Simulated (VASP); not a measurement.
Crystal: MnS (Rambergite).

```xyz
4
Lattice="3.9760 0.0000 0.0000 -1.9880 3.4433 0.0000 0.0000 0.0000 6.4320" Properties=species:S:1:pos:R:3 pbc="T T T"
Mn    0.0000    2.2955    0.0000
Mn    1.9880    1.1478    3.2160
S     0.0000    2.2955    2.4763
S     1.9880    1.1478    5.6923
```

Base run:

```yaml
Program: VASP 6.6.1
Functional: PBE
Potentials_or_basis: VASP PAW PBE potentials, release 64 (Mn_pv, S)
Cutoff: 520 eV
k_mesh: 8 × 8 × 5
Occupations: fermi-dirac, width 0.05 eV
Spin: no spin polarisation
```

Its results: band gap on the k mesh zero (band 19 reaches 4.30 eV, above the bottom of band 20 at 3.63 eV); pressure -20.1 GPa; largest force 0.190 eV/Å.

Task: The run is repeated on the same cell with these changes: hubbard terms from none to Mn d U = 4.0 eV. What comes out?

Result: Band gap on the k mesh zero (band 19 reaches 5.51 eV, above the bottom of band 20 at 3.80 eV); pressure -13.0 GPa; largest force 0.201 eV/Å.

Caveats: the run has no spin polarisation; semilocal functionals often make such compounds metallic where correlation or magnetic order opens a gap, which also shifts bond lengths (some runs); U without spin polarisation on a metal has little footing (some runs).

Wall-clock times with 4 atoms in the input: PBE+U single point, 93 s; PBE single point, 1.7 min. They ran on one MPI rank of virtual AMD Turin. Launch command: `mpirun -np 1 vasp_std > vasp.out`. Each time covers all that its run computed. The hosts were shared with other jobs.
